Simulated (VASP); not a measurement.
# Al4VN2 (C2/m) in VASP: relaxation of cell and atoms with PBE

Aim: the relaxation of cell and atoms of Al4VN2 with PBE.

Program: VASP 6.6.1. These are calculated values, not measurements. Logs are shortened: lines on timing, memory, paths and dates and some standing lists are left out, and cuts for length are marked.

## 1. The cell of the first run

The structure is monoclinic, space group C2/m (No. 12). The conventional cell has a = 4.974 Å, b = 2.873 Å, c = 11.844 Å, α = 90.00°, β = 98.43°, γ = 90.00°. Within 2.6 Å of Al (site symmetry m) lie 3 N at 1.97 Å. Al (site symmetry m) has 12 Al at 2.79 to 2.87 Å and 3 N at 3.76 to 3.77 Å within 3.8 Å. V (site symmetry 2/m) has 6 N at 2.13 to 2.14 Å and 6 V at 2.87 Å and 6 Al at 2.93 Å within 3.0 Å. N (site symmetry m) has 3 Al at 1.97 Å and 3 V at 2.13 to 2.14 Å within 2.6 Å.

## 2. Relaxation of cell and atoms, PBE

Contents of INCAR:

```
  ALGO = Normal
  EDIFF = 1E-6
  EDIFFG = -0.01
  ENCUT = 600
  GGA = PE
  IBRION = 2
  ISIF = 3
  ISMEAR = 0
  LASPH = T
  LCHARG = F
  LREAL = F
  LWAVE = F
  NELM = 60
  NSW = 100
  PREC = Accurate
  SIGMA = 0.1
```

Contents of KPOINTS:

```
k-points
0
Gamma
  12 12 4
```

Contents of POSCAR:

```
Al4VN2
1.0
    2.4871199351     -1.4366891464      0.0000000000
    2.4871199351      1.4366891464      0.0000000000
   -1.7360786969      0.0000000000     11.7159144510
Al V N
4 1 2
Direct
    0.9043099224      0.9043099224      0.7063168503
    0.0956900776      0.0956900776      0.2936831497
    0.6376946628      0.6376946628      0.9034936499
    0.3623053372      0.3623053372      0.0965063501
    0.5000000000      0.5000000000      0.5000000000
    0.7940108679      0.7940108679      0.3850959933
    0.2059891321      0.2059891321      0.6149040067
```

Potentials or basis: VASP PAW PBE potentials, release 64 (Al, V_sv, N).

The run is started by

```console
$ cat potpaw_PBE.64/Al/POTCAR potpaw_PBE.64/V_sv/POTCAR potpaw_PBE.64/N/POTCAR > POTCAR
$ mpirun -np 1 vasp_std > vasp.out
```

OUTCAR:

```text
EDIFF = 1E-6
   EDIFFG = -0.01
   ENCUT = 600
   GGA = PE
   IBRION = 2
   ISIF = 3
   ISMEAR = 0
   LASPH = T
   LREAL = F
   NELM = 60
   NSW = 100
   PREC = Accurate

 ion  position               nearest neighbor table
   1  0.904  0.904  0.706-   7 1.97   7 1.97   7 1.97   3 2.84   3 2.84   3 2.85   5 2.93   5 2.93
                             5 2.93
   2  0.096  0.096  0.294-   6 1.97   6 1.97   6 1.97   4 2.84   4 2.84   4 2.85   5 2.93   5 2.93
                             5 2.93
   3  0.638  0.638  0.903-   4 2.79   4 2.79   4 2.83   1 2.84   1 2.84   1 2.85
   4  0.362  0.362  0.097-   3 2.79   3 2.79   3 2.83   2 2.84   2 2.84   2 2.85
   5  0.500  0.500  0.500-   7 2.13   7 2.13   6 2.13   6 2.13   6 2.14   7 2.14   1 2.93   2 2.93
                             1 2.93   2 2.93   1 2.93   2 2.93
   6  0.794  0.794  0.385-   2 1.97   2 1.97   2 1.97   5 2.13   5 2.13   5 2.14
   7  0.206  0.206  0.615-   1 1.97   1 1.97   1 1.97   5 2.13   5 2.13   5 2.14

  LATTYP: Found a base centered monoclinic cell.
 ALAT       =     4.9742398702
 B/A-ratio  =     0.5776517353
 C/A-ratio  =     2.3810357891
 COS(beta)  =    -0.1465806896

  Lattice vectors:

 A1 = (   2.4871199351,  -1.4366891464,   0.0000000000)
 A2 = (   2.4871199351,   1.4366891464,   0.0000000000)
 A3 = (  -1.7360786969,   0.0000000000,  11.7159144510)

Analysis of symmetry for initial positions (statically):
=====================================================================
 Subroutine PRICEL returns:
 Original cell was already a primitive cell.

 Routine SETGRP: Setting up the symmetry group for a
 base centered monoclinic supercell.

 Subroutine GETGRP returns: Found  4 space group operations
 (whereof  4 operations were pure point group operations)
 out of a pool of  4 trial point group operations.

The static configuration has the point symmetry C_2h.

Analysis of symmetry for dynamics (positions and initial velocities):
=====================================================================
 Subroutine PRICEL returns:
 Original cell was already a primitive cell.

 Routine SETGRP: Setting up the symmetry group for a
 base centered monoclinic supercell.

 Subroutine GETGRP returns: Found  4 space group operations
 (whereof  4 operations were pure point group operations)
 out of a pool of  4 trial point group operations.

The dynamic configuration has the point symmetry C_2h.

 Subroutine INISYM returns: Found  4 space group operations
 (whereof  4 operations are pure point group operations),
 and found     1 'primitive' translations

----------------------------------------------------------------------------------------

                                     Primitive cell

  volume of cell :      83.7270

  direct lattice vectors                    reciprocal lattice vectors
     2.487119935 -1.436689146  0.000000000     0.201035741 -0.348022397  0.029789725
     2.487119935  1.436689146  0.000000000     0.201035741  0.348022397  0.029789725
    -1.736078697  0.000000000 11.715914451     0.000000000  0.000000000  0.085353986

  length of vectors
     2.872253693  2.872253693 11.843843154     0.403016607  0.403016607  0.085353986

  position of ions in fractional coordinates (direct lattice)
     0.904309922  0.904309922  0.706316850
     0.095690078  0.095690078  0.293683150
     0.637694663  0.637694663  0.903493650
     0.362305337  0.362305337  0.096506350
     0.500000000  0.500000000  0.500000000
     0.794010868  0.794010868  0.385095993
     0.205989132  0.205989132  0.614904007

  ion indices of the primitive-cell ions
   primitive index   ion index
                 1           1
                 2           2
                 3           3
                 4           4
                 5           5
                 6           6
                 7           7

----------------------------------------------------------------------------------------

 KPOINTS: k-points

Automatic generation of k-mesh.
 Grid dimensions read from file:
 generate k-points for:   12   12    4

 Generating k-lattice:

  Cartesian coordinates                     Fractional coordinates (reciprocal lattice)
     0.016752978 -0.029001866  0.002482477     0.083333333 -0.000000000  0.000000000
     0.016752978  0.029001866  0.002482477    -0.000000000  0.083333333  0.000000000
     0.000000000  0.000000000  0.021338497     0.000000000  0.000000000  0.250000000

  Length of vectors
     0.033584717  0.033584717  0.021338497

  Shift w.r.t. Gamma in fractional coordinates (k-lattice)
     0.000000000  0.000000000  0.000000000

 Subroutine IBZKPT returns following result:
 ===========================================

 Found    164 irreducible k-points:

 Following reciprocal coordinates:
            Coordinates               Weight
  0.000000  0.000000  0.000000      1.000000
  0.083333  0.000000  0.000000      4.000000
  0.166667 -0.000000  0.000000      4.000000
  0.250000  0.000000  0.000000      4.000000
  0.333333  0.000000  0.000000      4.000000
  0.416667  0.000000 -0.000000      4.000000
[... 16 lines left out ...]
  0.500000  0.166667 -0.000000      4.000000
 -0.416667  0.166667  0.000000      4.000000
 [... further k-points ...]
   k-points           NKPTS =    164   k-points in BZ     NKDIM =    164   number of bands    NBANDS=     21
   number of dos      NEDOS =    301   number of ions     NIONS =      7
   total plane-waves  NPLWV =  55296
   dimension x,y,z NGX =    24 NGY =   24 NGZ =   96
   dimension x,y,z NGXF=    48 NGYF=   48 NGZF=  192
   ions per type =               4   1   2
   NGX,Y,Z   is equivalent  to a cutoff of  13.89, 13.89, 13.48 a.u.
   NGXF,Y,Z  is equivalent  to a cutoff of  27.78, 27.78, 26.95 a.u.
 SYSTEM =  unknown system
   PREC   = accura    normal or accurate (medium, high low for compatibility)
   ISTART =      0    job   : 0-new  1-cont  2-samecut
   ICHARG =      2    charge: 1-file 2-atom 10-const
   ISPIN  =      1    spin polarized calculation?
   LNONCOLLINEAR =      F non collinear calculations
   LSORBIT =      F    spin-orbit coupling
   LASPH  =      T    aspherical Exc in radial PAW
   ENCUT  =  600.0 eV  44.10 Ry    6.64 a.u.   5.74  5.74 23.66*2*pi/ulx,y,z
   NELM   =     60;   NELMIN=  2; NELMDL= -5     # of ELM steps
   EDIFF  = 0.1E-05   stopping-criterion for ELM
   LREAL  =      F    real-space projection
   EDIFFG = -.1E-01   stopping-criterion for IOM
   NSW    =    100    number of steps for IOM
   IBRION =      2    ionic relax: 0-MD 1-quasi-New 2-CG
   NFREE  =      1    steps in history (QN), initial steepest desc. (CG)
   ISIF   =      3    stress and relaxation
   ISYM   =      2    0-nonsym 1-usesym 2-fastsym
   POTIM  = 0.5000    time-step for ionic-motion
   TEBEG  =    0.0;   TEEND  =   0.0 temperature during run
   PSTRESS=    0.0 pullay stress
   NELECT =      35.0000    total number of electrons
   NUPDOWN=      -1.0000    fix difference up-down
   EMIN   =  10.00;   EMAX   =-10.00  energy-range for DOS
   EFERMI =   0.00;   METHOD = LEGACY
   ISMEAR =     0;   SIGMA  =   0.10  broadening in eV -4-tet -1-fermi 0-gaus
   EFERMI_NEDOS =   21; number of points for ismear=-14 and -15
   IALGO  =     38    algorithm
   IMIX   =      4    mixing-type and parameters
     AMIX     =   0.40;   BMIX     =  1.00
     AMIX_MAG =   1.60;   BMIX_MAG =  1.00
  volume/ion in A,a.u.               =      11.96        80.72
  Fermi-wavevector in a.u.,A,eV,Ry     =   1.224078  2.313171 20.386505  1.498366
  Thomas-Fermi vector in A             =   2.359165
   LORBIT       =      0    0 simple, 1 ext, 2 COOP (PROOUT), +10 PAW based schemes
   GGA     = PE    functional components
   LHFCALC =     F    Hartree Fock is set to
   AEXX    =    0.0000 exact exchange contribution
   IVDW    =     0    specifies the selected vdW correction
   LEPSILON=     F    determine dielectric tensor
   LRPA    =     F    only Hartree local field effects (RPA)
 conjugate gradient relaxation of ions
 non-spin polarized calculation
 Gauss-broadening in eV      SIGMA  =   0.10
  energy-cutoff  :      600.00
  volume of cell :       83.73
 maximum number of plane-waves:      2812
   NGX = 11   NGY = 11   NGZ = 47

--------------------------------------- Ionic step        1  -------------------------------------------

 number of electron      35.0000007 magnetization

 Free energy of the ion-electron system (eV)
  ---------------------------------------------------
  ext. energy  EPLUGINS =         0.00000000
  ---------------------------------------------------
  free energy    TOTEN  =       -44.27013226 eV

  energy without entropy =      -44.25322526  energy(sigma->0) =      -44.26167876

------------------------ aborting loop because EDIFF is reached ----------------------------------------

  FORCE on cell =-STRESS in cart. coord.  units (eV):
  Direction    XX          YY          ZZ          XY          YZ          ZX
  --------------------------------------------------------------------------------------
  -------------------------------------------------------------------------------------
  Total        0.0774991      0.0827383     -0.5150458      0.0000000      0.0000000      0.1271535
  in kB        1.4830010      1.5832580     -9.8557737      0.0000000      0.0000000      2.4331734
  external PRESSURE =      -2.2631716 kB  Pullay stress =       0.0000000 kB
[... 104 lines left out ...]
  FREE ENERGIE OF THE ION-ELECTRON SYSTEM (eV)
  ---------------------------------------------------
  free  energy   TOTEN  =       -44.2734380411 eV

  energy  without entropy=      -44.2561794560  energy(sigma->0) =      -44.26480875

[... ionic steps 4 to 13 ...]

--------------------------------------- Ionic step       14  -------------------------------------------

 number of electron      35.0000006 magnetization

------------------------ aborting loop because EDIFF is reached ----------------------------------------
[... 77 lines left out ...]
--------------------------------------- Ionic step       16  -------------------------------------------

 number of electron      35.0000006 magnetization

 Free energy of the ion-electron system (eV)
  ---------------------------------------------------
  ext. energy  EPLUGINS =         0.00000000
  ---------------------------------------------------
  free energy    TOTEN  =       -44.27410439 eV

  energy without entropy =      -44.25663042  energy(sigma->0) =      -44.26536740

 E-fermi :   9.5517     XC(G=0): -11.3327

 val. band max:        9.5515139051   @ k =   0.0833   0.0000   0.5000
 cond. band min:       9.5539946724   @ k =   0.0833   0.0833   0.2500
 fundamental gap:      0.0024807673
 Fermi energy:         9.5516944677

 k-point     1 :       0.0000    0.0000    0.0000
  band No.  band energies     occupation
      1     -55.4838      2.00000
      2     -29.3987      2.00000
      3     -29.1467      2.00000
      4     -29.1466      2.00000
      5      -8.3873      2.00000
      6      -7.6506      2.00000
[... 565 lines left out ...]
     20      10.5856      0.00000
     21      10.6471      0.00000

 [... further k-points ...]

------------------------ aborting loop because EDIFF is reached ----------------------------------------

  FORCE on cell =-STRESS in cart. coord.  units (eV):
  Direction    XX          YY          ZZ          XY          YZ          ZX
  --------------------------------------------------------------------------------------
  -------------------------------------------------------------------------------------
  Total        0.0043338      0.0037040      0.0193801      0.0000000      0.0000000      0.0073360
  in kB        0.0831505      0.0710674      0.3718357      0.0000000      0.0000000      0.1407527
  external PRESSURE =       0.1753512 kB  Pullay stress =       0.0000000 kB
[... 22 lines left out ...]
  FREE ENERGIE OF THE ION-ELECTRON SYSTEM (eV)
  ---------------------------------------------------
  free  energy   TOTEN  =       -44.2741043852 eV

  energy  without entropy=      -44.2566304180  energy(sigma->0) =      -44.26536740

 reached required accuracy - stopping structural energy minimisation
```

It took 20 min on 1 thread of AMD EPYC 9R45 (Zen 5), shared host; peak memory 0.47 GiB.

Results:

```yaml
Free_energy: -44.2741 eV
Relaxed_volume: 11.93 Å³/atom
Relaxed_cell: a = 2.877 Å, b = 2.877 Å, c = 11.766 Å, α = 97.10°, β = 97.10°, γ = 60.00°
Space_group_after_relaxing_to_0.1_Å: R-3m (No. 166)
Energy_gained_by_relaxing: 0.6 meV/atom
Ionic_steps: 16
Pressure_after_relaxing: 0.0 GPa
Largest_force_after_relaxing: 0.006 eV/Å
Band_gap_on_the_k_mesh: zero (an odd number of electrons rules out a gap without spin polarisation)
```

Forces on the atoms (eV/Å):
```
Al  -0.006  0.000 -0.002
Al   0.006  0.000  0.002
Al   0.002  0.000 -0.006
Al  -0.002  0.000  0.006
V    0.000  0.000  0.000
N    0.003  0.000  0.001
N   -0.003  0.000 -0.001
```

The path:
```
step  energy change (eV)  largest force (eV/Å)  pressure (GPa)  volume (Å³)
   1              0.0000                0.1483           -0.23        83.73
   2             -0.0030                0.0643            0.13        83.52
   3             -0.0033                0.0395            0.24        83.44
   4             -0.0033                0.0416            0.27        83.42
   5             -0.0036                0.0239           -0.20        83.65
   6             -0.0036                0.0274           -0.09        83.60
   7             -0.0037                0.0170           -0.01        83.56
   8             -0.0037                0.0176            0.02        83.55
   9             -0.0038                0.0146           -0.02        83.56
  10             -0.0038                0.0102           -0.11        83.61
  11             -0.0038                0.0117           -0.16        83.62
  12             -0.0039                0.0111           -0.16        83.61
  13             -0.0039                0.0104           -0.09        83.58
  14             -0.0039                0.0145            0.00        83.52
  15             -0.0040                0.0123            0.00        83.51
  16             -0.0040                0.0060            0.02        83.51
```

Final structure:
```yaml
crystal:
  lattice:
    - [2.49202, -1.43864, 0.00647]
    - [2.49202, 1.43864, 0.00647]
    - [-1.70908, 0.00000, 11.64167]
  atoms:
    - { symbol: Al, position: [0.90327, 0.90327, 0.70687] }
    - { symbol: Al, position: [0.09673, 0.09673, 0.29313] }
    - { symbol: Al, position: [0.63447, 0.63447, 0.90267] }
    - { symbol: Al, position: [0.36553, 0.36553, 0.09733] }
    - { symbol: V, position: [0.50000, 0.50000, 0.50000] }
    - { symbol: N, position: [0.79428, 0.79428, 0.38456] }
    - { symbol: N, position: [0.20572, 0.20572, 0.61544] }
```

Levels at points of the mesh, in eV from the Fermi level:
```tsv
k point	band 15	band 16	band 17	band 18	band 19	band 20
(0.00, 0.00, 0.00)	-2.46	-0.50	-0.16	-0.15	-0.07	1.92
(0.50, 0.00, 0.00)	-3.52	-2.61	-1.74	-0.46	0.04	1.37
(0.50, 0.50, 0.00)	-3.08	-2.67	-2.08	-0.43	-0.01	1.37
(0.00, 0.00, 0.50)	-2.46	-1.79	-0.16	-0.15	0.35	1.92
(0.50, 0.00, 0.50)	-3.09	-2.66	-2.08	-0.41	-0.03	1.37
(0.50, 0.50, 0.50)	-3.52	-2.63	-1.74	-0.47	0.06	1.37
```

Caveat: the run has no spin polarisation.
